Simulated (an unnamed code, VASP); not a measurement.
## Nb: VASP beside the unnamed code

Contents of INCAR:

```
SYSTEM = Nb
PREC = Accurate
ENCUT = 520
EDIFF = 1E-7
ISMEAR = -1
SIGMA = 0.1
LREAL = .FALSE.
LASPH = .TRUE.
NELM = 60
ALGO = Normal
ISIF = 2
LWAVE = .FALSE.
LCHARG = .FALSE.
GGA = CA
NBANDS = 12
```

File KPOINTS:

```
Automatic mesh
0
G
  8 8 8
  0 0 0
```

POSCAR

```
Nb
1.0
   -1.6231103068      1.6231103068      1.6231103068
    1.6231103068     -1.6231103068      1.6231103068
    1.6231103068      1.6231103068     -1.6231103068
Nb
1
Direct
    0.0000000000      0.0000000000      0.0000000000
```

Input for the unnamed code:

```yaml
crystal:
  lattice:
    - [-1.6231103068, 1.6231103068, 1.6231103068]
    - [1.6231103068, -1.6231103068, 1.6231103068]
    - [1.6231103068, 1.6231103068, -1.6231103068]
  atoms:
    - { symbol: Nb, position: [0.0, 0.0, 0.0] }
hamiltonian:
  xc: lda
  pseudopotentials:
    kind: paw
    paw:
      Nb: "pseudopotentials/Nb.paw"
basis:
  ecutwfc: 420
  fft_grid_basis: typed
kpoints:
  mp_grid: { grid: [8, 8, 8], shift: [0, 0, 0] }
magnetization:
  spin_polarized: false
scf:
  occupations: { method: fermi_dirac, width: 0.1 }
  lower_state_search: "off"
output:
  stress: true
```

Alike in both runs: task single point; functional LDA; k mesh 8 × 8 × 8; occupations fermi-dirac, width 0.1 eV; no spin polarisation.

|  | VASP | unnamed code |
| --- | --- | --- |
| version | VASP 6.6.1 | unnamed code |
| potentials or method | VASP PAW LDA potentials, release 64 (Nb_sv), cutoff 520 eV | plane waves (420 eV) with PAW, scalar-relativistic |
| valence electrons in the cell | 13 | 13 |

```csv
,VASP,unnamed code,unnamed code less VASP
pressure (GPa),1.1,1.2,+0.16
```

LDA's correlation is that of Perdew and Zunger in VASP and of Perdew and Wang (1992) in the unnamed code.

Cost of the runs:

- unnamed code: 0.31 s of wall time on 2 threads of an Arm Neoverse V2, started by `dft run input.yaml --threads 2 --pin off --max-ram 5120MiB --backend cpu --events-out ev --progress --plain --runs-dir out`.

Each run was timed once on a host shared with other jobs, which can slow it. A time includes anything else that the run computed. The unnamed code was a development build. These times show the scale of the cost.
